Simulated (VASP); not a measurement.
# VN2 (I4/mcm) in VASP: notebook, part 2 of 3

VASP 6.6.1.

## Step 4: Single point, PBEsol

This run uses another cell than the first one, of 7.68 Å³/atom.

Contents of INCAR:

```
SYSTEM = VN2
PREC = Accurate
ENCUT = 520
EDIFF = 1E-7
ISMEAR = 0
SIGMA = 0.1
LREAL = .False.
LASPH = .True.
NELM = 100
ALGO = Normal
ISIF = 2
LWAVE = .False.
LCHARG = .True.
GGA = PS
LELF = .True.
LVHAR = .True.
NBANDS = 32
```

Contents of KPOINTS:

```
Automatic mesh
0
Gamma
  12 12 12
  0 0 0
```

Contents of POSCAR:

```
VN2
1.0
   -2.1507500000      2.1507500000      2.4913500000
    2.1507500000     -2.1507500000      2.4913500000
    2.1507500000      2.1507500000     -2.4913500000
V N
2 4
Direct
    0.2500000000      0.2500000000      0.0000000000
    0.7500000000      0.7500000000      0.0000000000
    0.1151000000      0.6151000000      0.7302000000
    0.6151000000      0.8849000000      0.5000000000
    0.8849000000      0.3849000000      0.2698000000
    0.3849000000      0.1151000000      0.5000000000
```

Potentials or basis: VASP PAW PBE potentials, release 64 (V_sv, N).

The run is started by

```
cat potpaw_PBE.64/V_sv/POTCAR potpaw_PBE.64/N/POTCAR > POTCAR
mpirun -np 1 vasp_std > vasp.out
```

OUTCAR:

```text
SYSTEM = VN2
   PREC = Accurate
   ENCUT = 520
   EDIFF = 1E-7
   ISMEAR = 0
   LREAL = .False.
   LASPH = .True.
   NELM = 100
   ISIF = 2
   GGA = PS

 ion  position               nearest neighbor table
   1  0.250  0.250  0.000-   5 2.13   3 2.13   4 2.13   6 2.13   6 2.13   3 2.13   4 2.13   5 2.13
                             2 2.49   2 2.49
   2  0.750  0.750  0.000-   5 2.13   3 2.13   4 2.13   6 2.13   4 2.13   6 2.13   3 2.13   5 2.13
                             1 2.49   1 2.49
   3  0.115  0.615  0.730-   5 1.40   1 2.13   1 2.13   2 2.13   2 2.13
   4  0.615  0.885  0.500-   6 1.40   2 2.13   1 2.13   2 2.13   1 2.13
   5  0.885  0.385  0.270-   3 1.40   2 2.13   1 2.13   2 2.13   1 2.13
   6  0.385  0.115  0.500-   4 1.40   1 2.13   2 2.13   1 2.13   2 2.13

  LATTYP: Found a body centered tetragonal cell.
 ALAT       =     4.3015000000
 C/A-ratio  =     1.1583633616

  Lattice vectors:

 A1 = (  -2.1507500000,   2.1507500000,   2.4913500000)
 A2 = (   2.1507500000,  -2.1507500000,   2.4913500000)
 A3 = (   2.1507500000,   2.1507500000,  -2.4913500000)

Analysis of symmetry for initial positions (statically):
=====================================================================
 Subroutine PRICEL returns:
 Original cell was already a primitive cell.

 Routine SETGRP: Setting up the symmetry group for a
 body centered tetragonal supercell.

 Subroutine GETGRP returns: Found 16 space group operations
 (whereof  8 operations were pure point group operations)
 out of a pool of 16 trial point group operations.

The static configuration has the point symmetry C_4h.
 The point group associated with its full space group is D_4h.

Analysis of symmetry for dynamics (positions and initial velocities):
=====================================================================
 Subroutine PRICEL returns:
 Original cell was already a primitive cell.

 Routine SETGRP: Setting up the symmetry group for a
 body centered tetragonal supercell.

 Subroutine GETGRP returns: Found 16 space group operations
 (whereof  8 operations were pure point group operations)
 out of a pool of 16 trial point group operations.

The dynamic configuration has the point symmetry C_4h.
 The point group associated with its full space group is D_4h.

 Subroutine INISYM returns: Found 16 space group operations
 (whereof  8 operations are pure point group operations),
 and found     1 'primitive' translations

----------------------------------------------------------------------------------------

                                     Primitive cell

  volume of cell :      46.0972

  direct lattice vectors                    reciprocal lattice vectors
    -2.150750000  2.150750000  2.491350000     0.000000000  0.232477043  0.200694403
     2.150750000 -2.150750000  2.491350000     0.232477043  0.000000000  0.200694403
     2.150750000  2.150750000 -2.491350000     0.232477043  0.232477043  0.000000000

  length of vectors
     3.931701406  3.931701406  3.931701406     0.307121830  0.307121830  0.328772187

  position of ions in fractional coordinates (direct lattice)
     0.250000000  0.250000000  0.000000000
     0.750000000  0.750000000  0.000000000
     0.115100000  0.615100000  0.730200000
     0.615100000  0.884900000  0.500000000
     0.884900000  0.384900000  0.269800000
     0.384900000  0.115100000  0.500000000
[... 41 lines left out ...]
  0.250000  0.000000  0.000000      8.000000
  0.333333 -0.000000  0.000000      8.000000
  0.416667  0.000000 -0.000000      8.000000
[... 16 lines left out ...]
  0.500000  0.166667  0.000000     16.000000
 -0.416667  0.166667  0.000000     16.000000
 [... further k-points ...]
   k-points           NKPTS =    163   k-points in BZ     NKDIM =    163   number of bands    NBANDS=     32
   number of dos      NEDOS =    301   number of ions     NIONS =      6
   total plane-waves  NPLWV =  27000
   dimension x,y,z NGX =    30 NGY =   30 NGZ =   30
   dimension x,y,z NGXF=    60 NGYF=   60 NGZF=   60
   ions per type =               2   4
   NGX,Y,Z   is equivalent  to a cutoff of  12.69, 12.69, 12.69 a.u.
   NGXF,Y,Z  is equivalent  to a cutoff of  25.37, 25.37, 25.37 a.u.
 SYSTEM =  VN2
   PREC   = accura    normal or accurate (medium, high low for compatibility)
   ISTART =      0    job   : 0-new  1-cont  2-samecut
   ICHARG =      2    charge: 1-file 2-atom 10-const
   ISPIN  =      1    spin polarized calculation?
   LNONCOLLINEAR =      F non collinear calculations
   LSORBIT =      F    spin-orbit coupling
   LASPH  =      T    aspherical Exc in radial PAW
   ENCUT  =  520.0 eV  38.22 Ry    6.18 a.u.   7.31  7.31  7.31*2*pi/ulx,y,z
   NELM   =    100;   NELMIN=  2; NELMDL= -5     # of ELM steps
   EDIFF  = 0.1E-06   stopping-criterion for ELM
   LREAL  =      F    real-space projection
   EDIFFG = 0.1E-05   stopping-criterion for IOM
   NSW    =      0    number of steps for IOM
   IBRION =     -1    ionic relax: 0-MD 1-quasi-New 2-CG
   NFREE  =      0    steps in history (QN), initial steepest desc. (CG)
   ISIF   =      2    stress and relaxation
   ISYM   =      2    0-nonsym 1-usesym 2-fastsym
   POTIM  = 0.5000    time-step for ionic-motion
   TEBEG  =    0.0;   TEEND  =   0.0 temperature during run
   PSTRESS=    0.0 pullay stress
   NELECT =      46.0000    total number of electrons
   NUPDOWN=      -1.0000    fix difference up-down
   EMIN   =  10.00;   EMAX   =-10.00  energy-range for DOS
   EFERMI =   0.00;   METHOD = LEGACY
   ISMEAR =     0;   SIGMA  =   0.10  broadening in eV -4-tet -1-fermi 0-gaus
   EFERMI_NEDOS =   21; number of points for ismear=-14 and -15
   IALGO  =     38    algorithm
   IMIX   =      4    mixing-type and parameters
     AMIX     =   0.40;   BMIX     =  1.00
     AMIX_MAG =   1.60;   BMIX_MAG =  1.00
  volume/ion in A,a.u.               =       7.68        51.85
  Fermi-wavevector in a.u.,A,eV,Ry     =   1.635947  3.091492 36.413581  2.676323
  Thomas-Fermi vector in A             =   2.727335
   LORBIT       =      0    0 simple, 1 ext, 2 COOP (PROOUT), +10 PAW based schemes
   GGA     = PS    functional components
   LHFCALC =     F    Hartree Fock is set to
   AEXX    =    0.0000 exact exchange contribution
   IVDW    =     0    specifies the selected vdW correction
   LEPSILON=     F    determine dielectric tensor
   LRPA    =     F    only Hartree local field effects (RPA)
 non-spin polarized calculation
 Gauss-broadening in eV      SIGMA  =   0.10
  energy-cutoff  :      520.00
  volume of cell :       46.10
 maximum number of plane-waves:      1268
 NGX is ok and might be reduce to    30
   NGX = 15   NGY = 15   NGZ = 15

 number of electron      46.0000009 magnetization

 Free energy of the ion-electron system (eV)
  ---------------------------------------------------
  ext. energy  EPLUGINS =         0.00000000
  ---------------------------------------------------
  free energy    TOTEN  =       -56.93763379 eV

  energy without entropy =      -56.92431559  energy(sigma->0) =      -56.93097469

 E-fermi :  11.3533     XC(G=0): -13.8844

 val. band max:       11.3457027138   @ k =   0.5000   0.5000   0.4167
 cond. band min:      11.3537013246   @ k =   0.5000   0.5000   0.0000
 fundamental gap:      0.0079986108
 Fermi energy:        11.3532624384

 k-point     1 :       0.0000    0.0000    0.0000
  band No.  band energies     occupation
      1     -54.0079      2.00000
      2     -53.8427      2.00000
      3     -28.2164      2.00000
      4     -27.9716      2.00000
      5     -27.9716      2.00000
      6     -27.9610      2.00000
[... 829 lines left out ...]
     31      14.3563      0.00000
     32      15.0403      0.00000

 [... further k-points ...]

------------------------ aborting loop because EDIFF is reached ----------------------------------------

  FORCE on cell =-STRESS in cart. coord.  units (eV):
  Direction    XX          YY          ZZ          XY          YZ          ZX
  --------------------------------------------------------------------------------------
  -------------------------------------------------------------------------------------
  Total       -3.0543792     -3.0543792     -3.2710276      0.0000000      0.0000000      0.0000000
  in kB     -106.1595189   -106.1595189   -113.6894559      0.0000000      0.0000000      0.0000000
  external PRESSURE =    -108.6694979 kB  Pullay stress =       0.0000000 kB

 VOLUME and BASIS-vectors are now :
 -----------------------------------------------------------------------------
  energy-cutoff  :      520.00
  volume of cell :       46.10
      direct lattice vectors                 reciprocal lattice vectors
    -2.150750000  2.150750000  2.491350000     0.000000000  0.232477043  0.200694403
     2.150750000 -2.150750000  2.491350000     0.232477043  0.000000000  0.200694403
     2.150750000  2.150750000 -2.491350000     0.232477043  0.232477043  0.000000000

 POSITION                                       TOTAL-FORCE (eV/Angst)
 -----------------------------------------------------------------------------------
      0.00000      0.00000      1.24568        -0.000000     -0.000000      0.000000
      0.00000      0.00000      3.73703        -0.000000     -0.000000      0.000000
      2.64585      0.49510      0.00000        -0.268057     -0.268057     -0.000000
      1.65565      0.49510      2.49135         0.268057     -0.268057      0.000000
     -0.49510      1.65565      2.49135         0.268057      0.268057      0.000000
      0.49510      1.65565      0.00000        -0.268057      0.268057      0.000000
 -----------------------------------------------------------------------------------
    total drift:                                0.000000      0.000000     -0.000000

  FREE ENERGIE OF THE ION-ELECTRON SYSTEM (eV)
  ---------------------------------------------------
  free  energy   TOTEN  =       -56.9376337942 eV

  energy  without entropy=      -56.9243155948  energy(sigma->0) =      -56.93097469
```

It took 1.9 min on 1 thread of Intel Xeon 6975P-C (Granite Rapids), shared host; peak memory 0.3 GiB.

Results:

```
Free energy            : -56.9376 eV
Pressure               : -10.9 GPa
Largest force          : 0.379 eV/Å
Band gap on the k mesh : zero (bands 23 and 24 overlap by 0.36 eV)
```

Forces on the atoms (eV/Å):
```
V    0.000  0.000  0.000
V    0.000  0.000  0.000
N   -0.268 -0.268  0.000
N    0.268 -0.268  0.000
N    0.268  0.268  0.000
N   -0.268  0.268  0.000
```

Caveat: the cell stands under tension; the PAW data sets were made with another functional, which shifts forces and pressure a little; the run has no spin polarisation. With open d or f shells a metallic result of PBEsol can be an artefact of self-interaction; +U or a hybrid may open a gap.

## Step 5: Single point, PBE

This run uses another cell than the first one, of 7.68 Å³/atom.

Contents of INCAR:

```
SYSTEM = VN2
ALGO = Normal
EDIFF = 1E-6
ENCUT = 520
GGA = PE
ISIF = 2
ISMEAR = 0
LASPH = .TRUE.
LCHARG = .FALSE.
LREAL = .FALSE.
LWAVE = .FALSE.
NBANDS = 32
NELM = 80
PREC = Accurate
SIGMA = 0.1
```

Contents of KPOINTS:

```
k-points
0
G
  12 12 12
  0 0 0
```

Contents of POSCAR:

```
VN2
1.0
   -2.1533510155      2.1533510155      2.4842377430
    2.1533510155     -2.1533510155      2.4842377430
    2.1533510155      2.1533510155     -2.4842377430
V N
2 4
Direct
    0.2500000000      0.2500000000      0.0000000000
    0.7500000000      0.7500000000      0.0000000000
    0.1135729470      0.6135729470      0.7271458940
    0.6135729470      0.8864270530      0.5000000000
    0.8864270530      0.3864270530      0.2728541060
    0.3864270530      0.1135729470      0.5000000000
```

The run is started by

```
cat potpaw_PBE.64/V_sv/POTCAR potpaw_PBE.64/N/POTCAR > POTCAR
mpirun -np 1 vasp_std > vasp.out
```

It took 1.8 min on 1 thread of Intel Xeon 6975P-C (Granite Rapids), shared host; peak memory 0.31 GiB.

Results (log left out):

* Free energy: -53.3537 eV
* Pressure: 0.6 GPa
* Largest force: 0.046 eV/Å
* Band gap on the k mesh: zero (bands 23 and 24 overlap by 0.39 eV)

Forces in eV/Å, atoms in the order of the input:
```
V    0.000  0.000  0.000
V    0.000  0.000  0.000
N    0.033  0.033  0.000
N   -0.033  0.033  0.000
N   -0.033 -0.033  0.000
N    0.033 -0.033  0.000
```

Stress tensor (GPa, compression positive):
```
0.72 0.00 0.00
0.00 0.72 0.00
0.00 0.00 0.51
```

Levels at points of the mesh, in eV from the Fermi level:
```
           k point  band 20  band 21  band 22  band 23  band 24  band 25  band 26  band 27
(0.00, 0.00, 0.00)    -2.93    -2.65    -2.55    -2.55     0.75     0.95     0.95     1.29
(0.50, 0.00, 0.00)    -3.35    -3.11    -3.11     0.15     0.15     0.73     0.73     1.03
(0.50, 0.50, 0.00)    -4.62    -2.75    -2.61    -1.31     0.00     0.83     1.10     1.83
(0.50, 0.50, 0.50)    -2.05    -2.05    -0.24    -0.19    -0.16    -0.05     0.02     1.86
```

Caveat: the run has no spin polarisation. With open d or f shells a metallic result of PBE can be an artefact of self-interaction; +U or a hybrid may open a gap.

## Step 6: Single point, r2SCAN

This run uses another cell than the first one, of 7.55 Å³/atom.

Contents of POSCAR:

```
VN2
1.0
   -2.1464686967      2.1464686967      2.4568878128
    2.1464686967     -2.1464686967      2.4568878128
    2.1464686967      2.1464686967     -2.4568878128
V N
2 4
Direct
    0.2500000000      0.2500000000      0.0000000000
    0.7500000000      0.7500000000      0.0000000000
    0.1140815752      0.6140815752      0.7281631504
    0.6140815752      0.8859184248      0.5000000000
    0.8859184248      0.3859184248      0.2718368496
    0.3859184248      0.1140815752      0.5000000000
```

Contents of INCAR.step1:

```
PREC = Accurate
ENCUT = 520
ISMEAR = 0
SIGMA = 0.1
LREAL = F
LASPH = T
NELM = 80
NBANDS = 32
GGA = PE
ALGO = Normal
EDIFF = 1E-4
LWAVE = T
LCHARG = F
```

Contents of INCAR.step2:

```
PREC = Accurate
ENCUT = 520
EDIFF = 1E-6
ISMEAR = 0
SIGMA = 0.1
LREAL = F
LASPH = T
NELM = 80
ALGO = Normal
ISIF = 2
LWAVE = F
LCHARG = F
METAGGA = R2SCAN
LMIXTAU = T
NBANDS = 32
ISTART = 1
```

Contents of KPOINTS:

```
Automatic mesh
0
Gamma
  12 12 12
```

Potentials or basis: VASP PAW PBE potentials, release 64 (V_sv, N).

The run is started by

```
cat potpaw_PBE.64/V_sv/POTCAR potpaw_PBE.64/N/POTCAR > POTCAR
cp INCAR.step1 INCAR
mpirun -np 1 vasp_std > vasp.out
cp INCAR.step2 INCAR
mpirun -np 1 vasp_std > vasp.out
```

Run time: 6.8 min. Hardware: 1 thread of Intel Xeon 6975P-C (Granite Rapids), shared host; peak memory 0.31 GiB.

It converged, with:

- Free energy: -67.8175 eV
- Pressure: 1.5 GPa
- Largest force: 0.076 eV/Å
- Band gap on the k mesh: zero (bands 23 and 24 overlap by 0.46 eV)

Forces on the atoms (eV/Å):
```
V    0.000  0.000  0.000
V    0.000  0.000  0.000
N    0.054  0.054  0.000
N   -0.054  0.054  0.000
N   -0.054 -0.054  0.000
N    0.054 -0.054  0.000
```

Stress tensor (GPa, compression positive):
```
1.68 0.00 0.00
0.00 1.68 0.00
0.00 0.00 1.22
```

Levels at points of the mesh, in eV from the Fermi level:
| k point | band 20 | band 21 | band 22 | band 23 | band 24 | band 25 | band 26 | band 27 |
| --- | --- | --- | --- | --- | --- | --- | --- | --- |
| (0.00, 0.00, 0.00) | -3.16 | -2.97 | -2.76 | -2.76 | 0.83 | 1.15 | 1.15 | 1.52 |
| (0.50, 0.00, 0.00) | -3.63 | -3.33 | -3.33 | 0.08 | 0.08 | 0.84 | 0.84 | 1.17 |
| (0.50, 0.50, 0.00) | -4.85 | -3.01 | -2.81 | -1.52 | 0.04 | 1.01 | 1.17 | 1.94 |
| (0.50, 0.50, 0.50) | -2.18 | -2.18 | -0.38 | -0.35 | -0.05 | 0.01 | 0.05 | 2.05 |

Caveat: the PAW data sets were made with another functional, which shifts forces and pressure a little; the run has no spin polarisation. With open d or f shells a metallic result of r2SCAN can be an artefact of self-interaction; +U or a hybrid may open a gap.

(Part 2 of 3 ends here.)
